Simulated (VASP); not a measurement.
NaCl, 2 atoms in the cell. The structure is cubic, space group Fm-3m (No. 225). Conventional cell: a = 5.682 Å, b = 5.682 Å, c = 5.682 Å, α = 90.00°, β = 90.00°, γ = 90.00°. Within 3.7 Å of Na (site symmetry m-3m) lie 6 Cl at 2.84 Å. Cl (site symmetry m-3m) has 6 Na at 2.84 Å within 3.7 Å. 

```yaml
Program: VASP 6.6.1
Task: single point
Functional: PBE
Potentials_or_basis: VASP PAW PBE potentials, release 64 (Na_pv, Cl)
Cutoff: 500 eV
k_mesh: 10 × 10 × 10
Occupations: gaussian, width 0.05 eV
Spin: no spin polarisation
Dipole_correction: no
Further_INCAR_settings: ALGO = Normal; EDIFF = 1e-06; NBANDS = 14
```

Potentials or basis: VASP PAW PBE potentials, release 64 (Na_pv, Cl).

Launch:

```bash
$ cat potpaw_PBE.64/Na_pv/POTCAR potpaw_PBE.64/Cl/POTCAR > POTCAR
$ mpirun -np 1 vasp_std > vasp.out
```

Hardware: 1 thread of Intel Xeon 8481C (shared host).

Problem. Estimate the wall time of this run.

Solution. It took 22 s on 1 thread of Intel Xeon 8481C, with other jobs on the host, peak memory 0.17 GiB. Counts: scf iterations 12, k points 47.
